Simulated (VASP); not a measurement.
# Hf2Ti2Ge3 (P6/mmm) in VASP: single point with PBE

Aim: the single point of Hf2Ti2Ge3 with PBE.

Everything below comes from runs of VASP 6.6.1. Logs are shortened: lines on timing, memory, paths and dates and some standing lists are left out, and cuts for length are marked.

### Step 1. The cell of the first run

The structure is hexagonal, space group P6/mmm (No. 191). The conventional cell has a = 4.736 Å, b = 4.736 Å, c = 7.539 Å, α = 90.00°, β = 90.00°, γ = 120.00°. Within 3.8 Å of Hf (site symmetry -6m2) lie 3 Hf at 2.73 Å and 9 Ge at 2.73 to 3.72 Å and 2 Ti at 3.77 Å. Ti (site symmetry -6m2) has 3 Ti at 2.73 Å and 6 Ge at 3.00 Å within 3.6 Å. Within 3.3 Å of Ge (site symmetry 6/mmm) lie 2 Ge at 2.52 Å and 6 Hf at 2.73 Å. Within 3.3 Å of Ge (site symmetry 6mm) lie 2 Ge at 2.49 to 2.52 Å and 6 Ti at 3.00 Å.

The cell was generated, and may not be a known phase.

### Step 2. Single point, PBE

File INCAR:

```
  PREC = Accurate
  ENCUT = 620
  EDIFF = 1E-6
  ISMEAR = 0
  SIGMA = 0.2
  LREAL = F
  LASPH = T
  NELM = 300
  ALGO = All
  ISIF = 2
  LWAVE = F
  LCHARG = T
  GGA = PE
  LVHAR = T
  NBANDS = 52
  GGA_COMPAT = F
  ISEARCH = 1
  KPAR = 4
```

File KPOINTS:

```
regular mesh
0
Gamma
  4 4 2
```

File POSCAR:

```
Hf2Ti2Ge3
1.0
    4.7362313918      0.0000000031      0.0000000000
   -2.3681156986      4.1016967020      0.0000000000
    0.0000000000      0.0000000000      7.5387104423
Hf Ti Ge
2 2 3
Direct
    0.3333333333      0.6666666667      0.0000000000
    0.6666666667      0.3333333333      0.0000000000
    0.3333333333      0.6666666667      0.5000000000
    0.6666666667      0.3333333333      0.5000000000
    0.0000000000      0.0000000000      0.0000000000
    0.0000000000      0.0000000000      0.3347572580
    0.0000000000      0.0000000000      0.6652427420
```

Potentials or basis: VASP PAW PBE potentials, release 64 (Hf_pv, Ti_sv, Ge_d).

Command:

```sh
> cat potpaw_PBE.64/Hf_pv/POTCAR potpaw_PBE.64/Ti_sv/POTCAR potpaw_PBE.64/Ge_d/POTCAR > POTCAR
> mpirun -np 4 vasp_std > vasp.out
```

OUTCAR:

```text
PREC = Accurate
   ENCUT = 620
   EDIFF = 1E-6
   ISMEAR = 0
   LREAL = F
   LASPH = T
   NELM = 300
   ISIF = 2
   GGA = PE

 ion  position               nearest neighbor table
   1  0.333  0.667  0.000-   2 2.73   5 2.73   2 2.73   5 2.73   5 2.73   2 2.73
   2  0.667  0.333  0.000-   1 2.73   5 2.73   1 2.73   5 2.73   5 2.73   1 2.73
   3  0.333  0.667  0.500-   4 2.73   4 2.73   4 2.73
   4  0.667  0.333  0.500-   3 2.73   3 2.73   3 2.73
   5  0.000  0.000  0.000-   6 2.52   7 2.52   1 2.73   2 2.73   2 2.73   1 2.73   2 2.73   1 2.73

   6  0.000  0.000  0.335-   7 2.49   5 2.52
   7  0.000  0.000  0.665-   6 2.49   5 2.52

  LATTYP: Found a hexagonal cell.
 ALAT       =     4.7362313918
 C/A-ratio  =     1.5917107545

  Lattice vectors:

 A1 = (   4.7362313918,   0.0000000031,   0.0000000000)
 A2 = (  -2.3681156986,   4.1016967020,   0.0000000000)
 A3 = (   0.0000000000,   0.0000000000,   7.5387104423)

Analysis of symmetry for initial positions (statically):
=====================================================================
 Subroutine PRICEL returns:
 Original cell was already a primitive cell.

 Routine SETGRP: Setting up the symmetry group for a
 hexagonal supercell.

 Subroutine GETGRP returns: Found 24 space group operations
 (whereof 24 operations were pure point group operations)
 out of a pool of 24 trial point group operations.

The static configuration has the point symmetry D_6h.

Analysis of symmetry for dynamics (positions and initial velocities):
=====================================================================
 Subroutine PRICEL returns:
 Original cell was already a primitive cell.

 Routine SETGRP: Setting up the symmetry group for a
 hexagonal supercell.

 Subroutine GETGRP returns: Found 24 space group operations
 (whereof 24 operations were pure point group operations)
 out of a pool of 24 trial point group operations.

The dynamic configuration has the point symmetry D_6h.

 Subroutine INISYM returns: Found 24 space group operations
 (whereof 24 operations are pure point group operations),
 and found     1 'primitive' translations

----------------------------------------------------------------------------------------

                                     Primitive cell

  volume of cell :     146.4514

  direct lattice vectors                    reciprocal lattice vectors
     4.736231392  0.000000003  0.000000000     0.211138333  0.121900773  0.000000000
    -2.368115699  4.101696702  0.000000000    -0.000000000  0.243801547  0.000000000
     0.000000000  0.000000000  7.538710442     0.000000000  0.000000000  0.132648681

  length of vectors
     4.736231392  4.736231392  7.538710442     0.243801547  0.243801547  0.132648681

  position of ions in fractional coordinates (direct lattice)
     0.333333333  0.666666667  0.000000000
     0.666666667  0.333333333  0.000000000
     0.333333333  0.666666667  0.500000000
     0.666666667  0.333333333  0.500000000
     0.000000000  0.000000000  0.000000000
     0.000000000  0.000000000  0.334757258
     0.000000000  0.000000000  0.665242742

  ion indices of the primitive-cell ions
   primitive index   ion index
                 1           1
                 2           2
                 3           3
                 4           4
                 5           5
                 6           6
                 7           7

----------------------------------------------------------------------------------------

 KPOINTS: regular mesh

Automatic generation of k-mesh.
 Grid dimensions read from file:
 generate k-points for:    4    4    2

 Generating k-lattice:

  Cartesian coordinates                     Fractional coordinates (reciprocal lattice)
     0.052784583  0.030475193  0.000000000     0.250000000  0.000000000  0.000000000
    -0.000000000  0.060950387  0.000000000    -0.000000000  0.250000000  0.000000000
     0.000000000  0.000000000  0.066324341     0.000000000  0.000000000  0.500000000

  Length of vectors
     0.060950387  0.060950387  0.066324341

  Shift w.r.t. Gamma in fractional coordinates (k-lattice)
     0.000000000  0.000000000  0.000000000

 Subroutine IBZKPT returns following result:
 ===========================================

 Found      8 irreducible k-points:

 Following reciprocal coordinates:
            Coordinates               Weight
  0.000000  0.000000  0.000000      1.000000
  0.250000  0.000000  0.000000      6.000000
  0.500000  0.000000  0.000000      3.000000
  0.250000  0.250000  0.000000      6.000000
  0.000000  0.000000  0.500000      1.000000
  0.250000  0.000000  0.500000      6.000000
  0.500000  0.000000  0.500000      3.000000
  0.250000  0.250000  0.500000      6.000000
   k-points           NKPTS =      8   k-points in BZ     NKDIM =      8   number of bands    NBANDS=     52
   number of dos      NEDOS =    301   number of ions     NIONS =      7
   total plane-waves  NPLWV = 102400
   dimension x,y,z NGX =    40 NGY =   40 NGZ =   64
   dimension x,y,z NGXF=    80 NGYF=   80 NGZF=  128
   ions per type =               2   2   3
   NGX,Y,Z   is equivalent  to a cutoff of  14.04, 14.04, 14.11 a.u.
   NGXF,Y,Z  is equivalent  to a cutoff of  28.08, 28.08, 28.23 a.u.
 SYSTEM =  unknown system
   PREC   = accura    normal or accurate (medium, high low for compatibility)
   ISTART =      0    job   : 0-new  1-cont  2-samecut
   ICHARG =      2    charge: 1-file 2-atom 10-const
   ISPIN  =      1    spin polarized calculation?
   LNONCOLLINEAR =      F non collinear calculations
   LSORBIT =      F    spin-orbit coupling
   LASPH  =      T    aspherical Exc in radial PAW
   ENCUT  =  620.0 eV  45.57 Ry    6.75 a.u.   9.62  9.62 15.31*2*pi/ulx,y,z
   NELM   =    300;   NELMIN=  2; NELMDL= -5     # of ELM steps
   EDIFF  = 0.1E-05   stopping-criterion for ELM
   LREAL  =      F    real-space projection
   EDIFFG = 0.1E-04   stopping-criterion for IOM
   NSW    =      0    number of steps for IOM
   IBRION =     -1    ionic relax: 0-MD 1-quasi-New 2-CG
   NFREE  =      0    steps in history (QN), initial steepest desc. (CG)
   ISIF   =      2    stress and relaxation
   ISYM   =      2    0-nonsym 1-usesym 2-fastsym
   POTIM  = 0.5000    time-step for ionic-motion
   TEBEG  =    0.0;   TEEND  =   0.0 temperature during run
   PSTRESS=    0.0 pullay stress
   NELECT =      86.0000    total number of electrons
   NUPDOWN=      -1.0000    fix difference up-down
   EMIN   =  10.00;   EMAX   =-10.00  energy-range for DOS
   EFERMI =   0.00;   METHOD = LEGACY
   ISMEAR =     0;   SIGMA  =   0.20  broadening in eV -4-tet -1-fermi 0-gaus
   EFERMI_NEDOS =   21; number of points for ismear=-14 and -15
   IALGO  =     58    algorithm
   IMIX   =      4    mixing-type and parameters
     AMIX     =   0.40;   BMIX     =  1.00
     AMIX_MAG =   1.60;   BMIX_MAG =  1.00
  volume/ion in A,a.u.               =      20.92       141.19
  Fermi-wavevector in a.u.,A,eV,Ry     =   1.370913  2.590649 25.570813  1.879402
  Thomas-Fermi vector in A             =   2.496657
   LORBIT       =      0    0 simple, 1 ext, 2 COOP (PROOUT), +10 PAW based schemes
   GGA     = PE    functional components
   LHFCALC =     F    Hartree Fock is set to
   AEXX    =    0.0000 exact exchange contribution
   IVDW    =     0    specifies the selected vdW correction
   LEPSILON=     F    determine dielectric tensor
   LRPA    =     F    only Hartree local field effects (RPA)
 non-spin polarized calculation
 Gauss-broadening in eV      SIGMA  =   0.20
  energy-cutoff  :      620.00
  volume of cell :      146.45
 maximum number of plane-waves:      5156
 NGX is ok and might be reduce to    40

 number of electron      86.0000002 magnetization

 Free energy of the ion-electron system (eV)
  ---------------------------------------------------
  ext. energy  EPLUGINS =         0.00000000
  ---------------------------------------------------
  free energy    TOTEN  =       -45.65964118 eV

  energy without entropy =      -45.45816641  energy(sigma->0) =      -45.55890379

 E-fermi :   5.9899     XC(G=0): -10.8363

 val. band max:        5.9881930102   @ k =   0.2500   0.2500   0.0000
 cond. band min:       6.0335764833   @ k =   0.2500   0.0000   0.0000
 fundamental gap:      0.0453834731
 Fermi energy:         5.9899110305

 k-point     1 :       0.0000    0.0000    0.0000
  band No.  band energies     occupation
      1     -51.0801      2.00000
      2     -50.9591      2.00000
      3     -27.4984      2.00000
      4     -27.4205      2.00000
      5     -27.4205      2.00000
      6     -27.3949      2.00000
[... 44 lines left out ...]
     51       7.1109      0.00000
     52       8.1484      0.00000

 k-point     2 :       0.2500    0.0000    0.0000
  band No.  band energies     occupation
      1     -51.0648      2.00000
      2     -50.9746      2.00000
      3     -27.4852      2.00000
      4     -27.4393      2.00000
      5     -27.4081      2.00000
      6     -27.3811      2.00000
[... 44 lines left out ...]
     51       7.7377      0.00000
     52       7.7975      0.00000

 k-point     3 :       0.5000    0.0000    0.0000
  band No.  band energies     occupation
      1     -51.0400      2.00000
      2     -50.9997      2.00000
      3     -27.4637      2.00000
      4     -27.4566      2.00000
      5     -27.4295      2.00000
      6     -27.3277      2.00000
[... 44 lines left out ...]
     51       8.2250      0.00000
     52       8.7497      0.00000
[... 166 lines left out ...]
 k-point     7 :       0.5000    0.0000    0.5000
  band No.  band energies     occupation
      1     -51.0400      2.00000
      2     -50.9997      2.00000
      3     -27.4636      2.00000
      4     -27.4566      2.00000
      5     -27.4294      2.00000
      6     -27.3277      2.00000
[... 44 lines left out ...]
     51       7.9439      0.00000
     52       8.0714      0.00000

 k-point     8 :       0.2500    0.2500    0.5000
  band No.  band energies     occupation
      1     -51.0400      2.00000
      2     -50.9997      2.00000
      3     -27.4675      2.00000
      4     -27.4637      2.00000
      5     -27.4293      2.00000
      6     -27.2998      2.00000
[... 44 lines left out ...]
     51       7.3475      0.00000
     52       7.5481      0.00000

------------------------ aborting loop because EDIFF is reached ----------------------------------------

  FORCE on cell =-STRESS in cart. coord.  units (eV):
  Direction    XX          YY          ZZ          XY          YZ          ZX
  --------------------------------------------------------------------------------------
  -------------------------------------------------------------------------------------
  Total       -0.3071644     -0.3071644     -0.0715333      0.0000000     -0.0000000     -0.0000000
  in kB       -3.3603766     -3.3603766     -0.7825744      0.0000000     -0.0000000     -0.0000000
  external PRESSURE =      -2.5011092 kB  Pullay stress =       0.0000000 kB

 VOLUME and BASIS-vectors are now :
 -----------------------------------------------------------------------------
  energy-cutoff  :      620.00
  volume of cell :      146.45
      direct lattice vectors                 reciprocal lattice vectors
     4.736231392  0.000000003  0.000000000     0.211138333  0.121900773  0.000000000
    -2.368115699  4.101696702  0.000000000    -0.000000000  0.243801547  0.000000000
     0.000000000  0.000000000  7.538710442     0.000000000  0.000000000  0.132648681

 POSITION                                       TOTAL-FORCE (eV/Angst)
 -----------------------------------------------------------------------------------
     -0.00000      2.73446      0.00000        -0.000000      0.000000      0.000000
      2.36812      1.36723      0.00000        -0.000000     -0.000000      0.000000
     -0.00000      2.73446      3.76936         0.000000      0.000000      0.000000
      2.36812      1.36723      3.76936        -0.000000      0.000000      0.000000
      0.00000      0.00000      0.00000         0.000000      0.000000      0.000000
      0.00000      0.00000      2.52364        -0.000000      0.000000      0.017039
      0.00000      0.00000      5.01507         0.000000     -0.000000     -0.017039
 -----------------------------------------------------------------------------------
    total drift:                                0.000000     -0.000000      0.000000

  FREE ENERGIE OF THE ION-ELECTRON SYSTEM (eV)
  ---------------------------------------------------
  free  energy   TOTEN  =       -45.6596411798 eV

  energy  without entropy=      -45.4581726530  energy(sigma->0) =      -45.55890692
```

Run time: 1.9 min. Hardware: 4 MPI ranks of Intel Xeon 6975P-C (Granite Rapids), shared host; peak memory 0.4 GiB.

What came out:

```
Free energy            : -45.6596 eV
Pressure               : -0.3 GPa
Largest force          : 0.017 eV/Å
Band gap on the k mesh : zero (bands 43 and 44 overlap by 0.26 eV)
```

Forces on the atoms (eV/Å):
```
Hf   0.000  0.000  0.000
Hf   0.000  0.000  0.000
Ti   0.000  0.000  0.000
Ti   0.000  0.000  0.000
Ge   0.000  0.000  0.000
Ge   0.000  0.000  0.017
Ge   0.000  0.000 -0.017
```

Levels at points of the mesh, in eV from the Fermi level:
```csv
k point,band 40,band 41,band 42,band 43,band 44,band 45,band 46,band 47
"(0.00, 0.00, 0.00)",-0.78,-0.43,-0.43,-0.30,0.31,0.31,0.52,0.52
"(0.50, 0.00, 0.00)",-1.37,-0.98,-0.56,-0.17,-0.10,-0.04,0.35,0.43
"(0.00, 0.00, 0.50)",-0.44,-0.25,-0.25,-0.18,0.30,0.30,0.55,0.55
"(0.50, 0.00, 0.50)",-1.41,-1.00,-0.71,-0.46,0.46,0.46,0.51,1.01
```

Caveat: the k points lie up to 0.42 Å⁻¹ apart; spin-orbit coupling is left out, which moves the levels of the heavy elements.

The gap in the log of VASP goes by the Fermi energy; the results here count the filled bands.